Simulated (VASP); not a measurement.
# CdH (P6_3/mmc) in VASP: notebook

The runs below take CdH through relaxation of cell and atoms, single point, with PBE.

All numbers are computed with VASP 6.6.1; they aren't measurements. Logs are shortened: lines on timing, memory, paths and dates and some standing lists are left out, and cuts for length are marked.

### Step 1. The cell of the first run

Symmetry: P6_3/mmc, No. 194, hexagonal system. The conventional cell has a = 2.998 Å, b = 2.998 Å, c = 5.935 Å, α = 90.00°, β = 90.00°, γ = 120.00°. Within 3.0 Å of Cd (site symmetry -6m2) lie 6 H at 2.28 Å and 6 Cd at 3.00 Å. H (site symmetry -3m) has 6 Cd at 2.28 Å and 8 H at 2.97 to 3.00 Å within 3.0 Å.

### Step 2. Relaxation of cell and atoms, PBE

Contents of INCAR:

```
SYSTEM = CdH
  PREC = Accurate
  ENCUT = 500
  EDIFF = 1E-7
  ISMEAR = 0
  SIGMA = 0.1
  LREAL = .FALSE.
  LASPH = .TRUE.
  NELM = 120
  ALGO = Normal
  ISIF = 3
  LWAVE = .FALSE.
  LCHARG = .FALSE.
  GGA = PE
  IBRION = 2
  NSW = 90
  EDIFFG = -0.0325
  GGA_COMPAT = .FALSE.
  NELMIN = 4
```

Contents of KPOINTS:

```
regular mesh
0
G
  6 6 4
  0 0 0
```

Contents of POSCAR:

```
CdH
1.0
    2.9982019246      0.0000000000      0.0000000000
   -1.4991009623      2.5965190324      0.0000000000
    0.0000000000      0.0000000000      5.9348973756
Cd H
2 2
Direct
    0.3333333333      0.6666666667      0.2500000000
    0.6666666667      0.3333333333      0.7500000000
    0.0000000000      0.0000000000      0.5000000000
    1.0000000000      0.0000000000      0.0000000000
```

Potentials or basis: VASP PAW PBE potentials, release 64 (Cd, H).

Started as:

```
$ cat potpaw_PBE.64/Cd/POTCAR potpaw_PBE.64/H/POTCAR > POTCAR
$ mpirun -np 1 vasp_std > vasp.out
```

OUTCAR:

```text
SYSTEM = CdH
   PREC = Accurate
   ENCUT = 500
   EDIFF = 1E-7
   ISMEAR = 0
   LREAL = .FALSE.
   LASPH = .TRUE.
   NELM = 120
   ISIF = 3
   GGA = PE
   IBRION = 2
   NSW = 90
   EDIFFG = -0.0325
   NELMIN = 4

 ion  position               nearest neighbor table
   1  0.333  0.667  0.250-   3 2.28   4 2.28   3 2.28   4 2.28   3 2.28   4 2.28   2 3.44   2 3.44
                             2 3.44   2 3.44   2 3.44   2 3.44
   2  0.667  0.333  0.750-   3 2.28   4 2.28   3 2.28   4 2.28   3 2.28   4 2.28   1 3.44   1 3.44
                             1 3.44   1 3.44   1 3.44   1 3.44
   3  0.000  0.000  0.500-   1 2.28   2 2.28   2 2.28   1 2.28   2 2.28   1 2.28
   4  0.000  0.000  0.000-   1 2.28   2 2.28   2 2.28   1 2.28   2 2.28   1 2.28

  LATTYP: Found a hexagonal cell.
 ALAT       =     2.9982019246
 C/A-ratio  =     1.9794855466

  Lattice vectors:

 A1 = (   2.9982019246,   0.0000000000,   0.0000000000)
 A2 = (  -1.4991009623,   2.5965190324,   0.0000000000)
 A3 = (   0.0000000000,   0.0000000000,   5.9348973756)

Analysis of symmetry for initial positions (statically):
=====================================================================
 Subroutine PRICEL returns:
 Original cell was already a primitive cell.

 Routine SETGRP: Setting up the symmetry group for a
 hexagonal supercell.

 Subroutine GETGRP returns: Found 24 space group operations
 (whereof 12 operations were pure point group operations)
 out of a pool of 24 trial point group operations.

The static configuration has the point symmetry D_3d.
 The point group associated with its full space group is D_6h.

Analysis of symmetry for dynamics (positions and initial velocities):
=====================================================================
 Subroutine PRICEL returns:
 Original cell was already a primitive cell.

 Routine SETGRP: Setting up the symmetry group for a
 hexagonal supercell.

 Subroutine GETGRP returns: Found 24 space group operations
 (whereof 12 operations were pure point group operations)
 out of a pool of 24 trial point group operations.

The dynamic configuration has the point symmetry D_3d.
 The point group associated with its full space group is D_6h.

 Subroutine INISYM returns: Found 24 space group operations
 (whereof 12 operations are pure point group operations),
 and found     1 'primitive' translations

----------------------------------------------------------------------------------------

                                     Primitive cell

  volume of cell :      46.2025

  direct lattice vectors                    reciprocal lattice vectors
     2.998201925  0.000000000  0.000000000     0.333533239  0.192565505  0.000000000
    -1.499100962  2.596519032  0.000000000     0.000000000  0.385131011  0.000000000
     0.000000000  0.000000000  5.934897376     0.000000000  0.000000000  0.168494910

  length of vectors
     2.998201925  2.998201925  5.934897376     0.385131011  0.385131011  0.168494910

  position of ions in fractional coordinates (direct lattice)
     0.333333333  0.666666667  0.250000000
     0.666666667  0.333333333  0.750000000
     0.000000000  0.000000000  0.500000000
     0.000000000  0.000000000  0.000000000

  ion indices of the primitive-cell ions
   primitive index   ion index
                 1           1
                 2           2
                 3           3
                 4           4

----------------------------------------------------------------------------------------

 KPOINTS: regular mesh

Automatic generation of k-mesh.
 Grid dimensions read from file:
 generate k-points for:    6    6    4

 Generating k-lattice:

  Cartesian coordinates                     Fractional coordinates (reciprocal lattice)
     0.055588873  0.032094251  0.000000000     0.166666667 -0.000000000  0.000000000
     0.000000000  0.064188502  0.000000000     0.000000000  0.166666667  0.000000000
     0.000000000  0.000000000  0.042123728     0.000000000  0.000000000  0.250000000

  Length of vectors
     0.064188502  0.064188502  0.042123728

  Shift w.r.t. Gamma in fractional coordinates (k-lattice)
     0.000000000  0.000000000  0.000000000

 Subroutine IBZKPT returns following result:
 ===========================================

 Found     21 irreducible k-points:

 Following reciprocal coordinates:
            Coordinates               Weight
  0.000000  0.000000  0.000000      1.000000
  0.166667  0.000000  0.000000      6.000000
  0.333333  0.000000  0.000000      6.000000
  0.500000 -0.000000  0.000000      3.000000
  0.166667  0.166667  0.000000      6.000000
  0.333333  0.166667  0.000000     12.000000
[... 13 lines left out ...]
  0.333333  0.166667  0.500000     12.000000
  0.333333  0.333333  0.500000      2.000000
   k-points           NKPTS =     21   k-points in BZ     NKDIM =     21   number of bands    NBANDS=     17
   number of dos      NEDOS =    301   number of ions     NIONS =      4
   total plane-waves  NPLWV =  27648
   dimension x,y,z NGX =    24 NGY =   24 NGZ =   48
   dimension x,y,z NGXF=    48 NGYF=   48 NGZF=   96
   ions per type =               2   2
   NGX,Y,Z   is equivalent  to a cutoff of  13.31, 13.31, 13.45 a.u.
   NGXF,Y,Z  is equivalent  to a cutoff of  26.62, 26.62, 26.89 a.u.
 SYSTEM =  CdH
   PREC   = accura    normal or accurate (medium, high low for compatibility)
   ISTART =      0    job   : 0-new  1-cont  2-samecut
   ICHARG =      2    charge: 1-file 2-atom 10-const
   ISPIN  =      1    spin polarized calculation?
   LNONCOLLINEAR =      F non collinear calculations
   LSORBIT =      F    spin-orbit coupling
   LASPH  =      T    aspherical Exc in radial PAW
   ENCUT  =  500.0 eV  36.75 Ry    6.06 a.u.   5.47  5.47 10.82*2*pi/ulx,y,z
   NELM   =    120;   NELMIN=  4; NELMDL= -5     # of ELM steps
   EDIFF  = 0.1E-06   stopping-criterion for ELM
   LREAL  =      F    real-space projection
   EDIFFG = -.3E-01   stopping-criterion for IOM
   NSW    =     90    number of steps for IOM
   IBRION =      2    ionic relax: 0-MD 1-quasi-New 2-CG
   NFREE  =      1    steps in history (QN), initial steepest desc. (CG)
   ISIF   =      3    stress and relaxation
   ISYM   =      2    0-nonsym 1-usesym 2-fastsym
   POTIM  = 0.5000    time-step for ionic-motion
   TEBEG  =    0.0;   TEEND  =   0.0 temperature during run
   PSTRESS=    0.0 pullay stress
   NELECT =      26.0000    total number of electrons
   NUPDOWN=      -1.0000    fix difference up-down
   EMIN   =  10.00;   EMAX   =-10.00  energy-range for DOS
   EFERMI =   0.00;   METHOD = LEGACY
   ISMEAR =     0;   SIGMA  =   0.10  broadening in eV -4-tet -1-fermi 0-gaus
   EFERMI_NEDOS =   21; number of points for ismear=-14 and -15
   IALGO  =     38    algorithm
   IMIX   =      4    mixing-type and parameters
     AMIX     =   0.40;   BMIX     =  1.00
     AMIX_MAG =   1.60;   BMIX_MAG =  1.00
  volume/ion in A,a.u.               =      11.55        77.95
  Fermi-wavevector in a.u.,A,eV,Ry     =   1.351587  2.554130 24.854960  1.826788
  Thomas-Fermi vector in A             =   2.478997
   LORBIT       =      0    0 simple, 1 ext, 2 COOP (PROOUT), +10 PAW based schemes
   GGA     = PE    functional components
   LHFCALC =     F    Hartree Fock is set to
   AEXX    =    0.0000 exact exchange contribution
   IVDW    =     0    specifies the selected vdW correction
   LEPSILON=     F    determine dielectric tensor
   LRPA    =     F    only Hartree local field effects (RPA)
 conjugate gradient relaxation of ions
 non-spin polarized calculation
 Gauss-broadening in eV      SIGMA  =   0.10
  energy-cutoff  :      500.00
  volume of cell :       46.20
 maximum number of plane-waves:      1198
 NGX is ok and might be reduce to    24

--------------------------------------- Ionic step        1  -------------------------------------------

 number of electron      26.0000001 magnetization

 Free energy of the ion-electron system (eV)
  ---------------------------------------------------
  ext. energy  EPLUGINS =         0.00000000
  ---------------------------------------------------
  free energy    TOTEN  =        -5.57866310 eV

  energy without entropy =       -5.56544862  energy(sigma->0) =       -5.57205586

------------------------ aborting loop because EDIFF is reached ----------------------------------------

  FORCE on cell =-STRESS in cart. coord.  units (eV):
  Direction    XX          YY          ZZ          XY          YZ          ZX
  --------------------------------------------------------------------------------------
  -------------------------------------------------------------------------------------
  Total        4.4186880      4.4186880      3.3650304      0.0000000      0.0000000     -0.0000000
  in kB      153.2280637    153.2280637    116.6900902      0.0000000      0.0000000     -0.0000000
  external PRESSURE =     141.0487392 kB  Pullay stress =       0.0000000 kB
[... 95 lines left out ...]
  FREE ENERGIE OF THE ION-ELECTRON SYSTEM (eV)
  ---------------------------------------------------
  free  energy   TOTEN  =        -5.9158685447 eV

  energy  without entropy=       -5.9014946894  energy(sigma->0) =       -5.90868162

[... ionic steps 4 to 11 ...]

--------------------------------------- Ionic step       12  -------------------------------------------

 number of electron      26.0000018 magnetization

------------------------ aborting loop because EDIFF is reached ----------------------------------------

  FORCE on cell =-STRESS in cart. coord.  units (eV):
  Direction    XX          YY          ZZ          XY          YZ          ZX
  --------------------------------------------------------------------------------------
  -------------------------------------------------------------------------------------
  Total        0.1500424      0.1500424      0.0980663      0.0000000      0.0000000      0.0000000
  in kB        4.4639716      4.4639716      2.9176097      0.0000000      0.0000000      0.0000000
  external PRESSURE =       3.9485176 kB  Pullay stress =       0.0000000 kB
[... 61 lines left out ...]
  energy  without entropy=       -6.0067075307  energy(sigma->0) =       -6.00937235

--------------------------------------- Ionic step       14  -------------------------------------------

 number of electron      26.0000017 magnetization

 Free energy of the ion-electron system (eV)
  ---------------------------------------------------
  ext. energy  EPLUGINS =         0.00000000
  ---------------------------------------------------
  free energy    TOTEN  =        -6.01503588 eV

  energy without entropy =       -6.01028048  energy(sigma->0) =       -6.01265818

 E-fermi :   2.5913     XC(G=0): -10.5424

 val. band max:        2.5039934953   @ k =   0.0000   0.0000   0.2500
 cond. band min:       2.6183361596   @ k =   0.3333   0.0000   0.5000
 fundamental gap:      0.1143426643
 Fermi energy:         2.5912906313

 k-point     1 :       0.0000    0.0000    0.0000
  band No.  band energies     occupation
      1      -7.2519      2.00000
      2      -6.8769      2.00000
      3      -6.5698      2.00000
      4      -6.5698      2.00000
      5      -6.5027      2.00000
      6      -6.4769      2.00000
[... 9 lines left out ...]
     16      11.4924      0.00000
     17      11.4924      0.00000
[... 429 lines left out ...]
  FREE ENERGIE OF THE ION-ELECTRON SYSTEM (eV)
  ---------------------------------------------------
  free  energy   TOTEN  =        -6.0150358762 eV

  energy  without entropy=       -6.0102804761  energy(sigma->0) =       -6.01265818

 reached required accuracy - stopping structural energy minimisation
```

Wall time 3.1 min (1 thread of Intel Xeon 8481C, shared host); peak memory 0.18 GiB.

What came out:

- Free energy: -6.0150 eV
- Relaxed volume: 13.55 Å³/atom
- Relaxed cell: a = 3.449 Å, b = 3.449 Å, c = 5.262 Å, α = 90.00°, β = 90.00°, γ = 120.00°
- Space group after relaxing (to 0.1 Å): P6_3/mmc (No. 194)
- Energy gained by relaxing: 109.1 meV/atom
- Ionic steps: 14
- Pressure after relaxing: 0.0 GPa
- Band gap on the k mesh: zero (bands 13 and 14 overlap by 4.67 eV)

The path:
| step | energy change (eV) | largest force (eV/Å) | pressure (GPa) | volume (Å³) |
| --- | --- | --- | --- | --- |
| 1 | 0.0000 | 0.0000 | 14.10 | 46.20 |
| 2 | -0.3270 | 0.0000 | 1.78 | 53.34 |
| 3 | -0.3372 | 0.0000 | -0.49 | 55.53 |
| 4 | -0.3376 | 0.0000 | -0.16 | 55.19 |
| 5 | -0.3449 | 0.0000 | -0.12 | 55.17 |
| 6 | -0.3638 | 0.0000 | 0.00 | 55.09 |
| 7 | -0.3859 | 0.0000 | 0.25 | 54.78 |
| 8 | -0.4334 | 0.0000 | 0.66 | 53.58 |
| 9 | -0.4353 | 0.0000 | 0.49 | 53.74 |
| 10 | -0.4355 | 0.0000 | 0.35 | 53.91 |
| 11 | -0.4357 | 0.0000 | 0.45 | 53.80 |
| 12 | -0.4359 | 0.0000 | 0.39 | 53.85 |
| 13 | -0.4334 | 0.0000 | -0.94 | 55.15 |
| 14 | -0.4364 | 0.0000 | 0.00 | 54.22 |

Final structure:
```yaml
crystal:
  lattice:
    - [3.44907, 0.00000, 0.00000]
    - [-1.72453, 2.98698, 0.00000]
    - [0.00000, 0.00000, 5.26248]
  atoms:
    - { symbol: Cd, position: [0.33333, 0.66667, 0.25000] }
    - { symbol: Cd, position: [0.66667, 0.33333, 0.75000] }
    - { symbol: H, position: [0.00000, 0.00000, 0.50000] }
    - { symbol: H, position: [0.00000, 0.00000, 0.00000] }
```

Caveat: the k points lie up to 0.35 Å⁻¹ apart in the final cell, too coarse for converged energies and pressures of a metal; the volume moved by over 15 % at a fixed basis, so the end points are rough. Zero-point motion and thermal expansion aren't in these numbers.

### Step 3. Single point, PBE

This run uses another cell than the first one, of 13.52 Å³/atom.

Contents of INCAR:

```
SYSTEM = CdH
PREC = Accurate
ENCUT = 500
EDIFF = 1E-6
ISMEAR = 0
SIGMA = 0.1
LREAL = .FALSE.
LASPH = .TRUE.
NELM = 120
ALGO = Normal
ISIF = 2
LWAVE = .FALSE.
LCHARG = .FALSE.
GGA = PE
NBANDS = 21
GGA_COMPAT = .FALSE.
```

Contents of KPOINTS:

```
regular mesh
0
G
  12 12 8
  0 0 0
```

Contents of POSCAR:

```
CdH
1.0
    3.6404467985      0.0000000000      0.0000000000
   -1.8202233993      3.1527194086      0.0000000000
    0.0000000000      0.0000000000      4.7118478824
Cd H
2 2
Direct
    0.3333333333      0.6666666667      0.2500000000
    0.6666666667      0.3333333333      0.7500000000
    0.0000000000      0.0000000000      0.5000000000
    1.0000000000      0.0000000000      0.0000000000
```

Potentials or basis: VASP PAW PBE potentials, release 64 (Cd, H).

Started as:

```
$ cat potpaw_PBE.64/Cd/POTCAR potpaw_PBE.64/H/POTCAR > POTCAR
$ mpirun -np 1 vasp_std > vasp.out
```

OUTCAR:

```text
SYSTEM = CdH
   PREC = Accurate
   ENCUT = 500
   EDIFF = 1E-6
   ISMEAR = 0
   LREAL = .FALSE.
   LASPH = .TRUE.
   NELM = 120
   ISIF = 2
   GGA = PE

 ion  position               nearest neighbor table
   1  0.333  0.667  0.250-   2 3.16   2 3.16   2 3.16   2 3.16   2 3.16   2 3.16
   2  0.667  0.333  0.750-   1 3.16   1 3.16   1 3.16   1 3.16   1 3.16   1 3.16
   3  0.000  0.000  0.500-
   4  0.000  0.000  0.000-

  LATTYP: Found a hexagonal cell.
 ALAT       =     3.6404467985
 C/A-ratio  =     1.2943048321

  Lattice vectors:

 A1 = (   3.6404467985,   0.0000000000,   0.0000000000)
 A2 = (  -1.8202233993,   3.1527194086,   0.0000000000)
 A3 = (   0.0000000000,   0.0000000000,   4.7118478824)

Analysis of symmetry for initial positions (statically):
=====================================================================
 Subroutine PRICEL returns:
 Original cell was already a primitive cell.

 Routine SETGRP: Setting up the symmetry group for a
 hexagonal supercell.

 Subroutine GETGRP returns: Found 24 space group operations
 (whereof 12 operations were pure point group operations)
 out of a pool of 24 trial point group operations.

[... 170 lines left out ...]

 val. band max:        2.2813361622   @ k =   0.3333   0.1667   0.1250
 cond. band min:       2.3358637463   @ k =   0.2500   0.1667   0.5000
 fundamental gap:      0.0545275841
 Fermi energy:         2.2886667921

 k-point     1 :       0.0000    0.0000    0.0000
  band No.  band energies     occupation
      1      -7.2088      2.00000
      2      -7.0213      2.00000
      3      -6.7294      2.00000
      4      -6.7294      2.00000
      5      -6.6420      2.00000
      6      -6.6420      2.00000
[... 565 lines left out ...]
     20      12.2339      0.00000
     21      15.4526      0.00000

 [... further k-points ...]

------------------------ aborting loop because EDIFF is reached ----------------------------------------

  FORCE on cell =-STRESS in cart. coord.  units (eV):
  Direction    XX          YY          ZZ          XY          YZ          ZX
  --------------------------------------------------------------------------------------
  -------------------------------------------------------------------------------------
  Total        0.0626939      0.0626939      0.0612639     -0.0000000      0.0000000      0.0000000
  in kB        1.8573976      1.8573976      1.8150295     -0.0000000      0.0000000      0.0000000
  external PRESSURE =       1.8432749 kB  Pullay stress =       0.0000000 kB

 VOLUME and BASIS-vectors are now :
 -----------------------------------------------------------------------------
  energy-cutoff  :      500.00
  volume of cell :       54.08
      direct lattice vectors                 reciprocal lattice vectors
     3.640446799  0.000000000  0.000000000     0.274691557  0.158593245  0.000000000
    -1.820223399  3.152719409  0.000000000     0.000000000  0.317186489  0.000000000
     0.000000000  0.000000000  4.711847882     0.000000000  0.000000000  0.212230960

 POSITION                                       TOTAL-FORCE (eV/Angst)
 -----------------------------------------------------------------------------------
     -0.00000      2.10181      1.17796         0.000000      0.000000      0.000000
      1.82022      1.05091      3.53389        -0.000000      0.000000      0.000000
      0.00000      0.00000      2.35592        -0.000000      0.000000      0.000000
      0.00000      0.00000      0.00000        -0.000000      0.000000      0.000000
 -----------------------------------------------------------------------------------
    total drift:                                0.000000     -0.000000      0.000000

  FREE ENERGIE OF THE ION-ELECTRON SYSTEM (eV)
  ---------------------------------------------------
  free  energy   TOTEN  =        -6.1094473276 eV

  energy  without entropy=       -6.1030787289  energy(sigma->0) =       -6.10626303
```

stdout:

```text
POSCAR found type information on POSCAR CdH
 POSCAR found :  2 types and       4 ions
 scaLAPACK will be used
 LDA part: xc-table for (Slater+PW92), standard interpolation
 POSCAR, INCAR and KPOINTS ok, starting setup
 FFT: planning ... GRIDC
 FFT: planning ... GRID_SOFT
 FFT: planning ... GRID
 WAVECAR not read
 entering main loop
```

Run time: 62 s. Hardware: 1 thread of Intel Xeon 8481C, shared host; peak memory 0.23 GiB.

Results:

```yaml
Free_energy: -6.1094 eV
Pressure: 0.2 GPa
Band_gap_on_the_k_mesh: zero (bands 13 and 14 overlap by 5.54 eV)
```

Levels at points of the mesh, in eV from the Fermi level:
| k point | band 11 | band 12 | band 13 | band 14 | band 15 | band 16 |
| --- | --- | --- | --- | --- | --- | --- |
| (0.00, 0.00, 0.00) | -8.41 | -3.94 | 0.29 | 2.83 | 6.84 | 7.33 |
| (0.50, 0.00, 0.00) | -6.01 | -3.91 | -0.86 | 2.83 | 2.90 | 3.11 |
| (0.00, 0.00, 0.50) | -7.61 | -7.61 | 3.45 | 3.45 | 8.52 | 8.52 |
| (0.50, 0.00, 0.50) | -4.17 | -4.17 | -2.09 | -2.09 | 4.42 | 4.42 |

The gap in the log of VASP goes by the Fermi energy; the results here count the filled bands.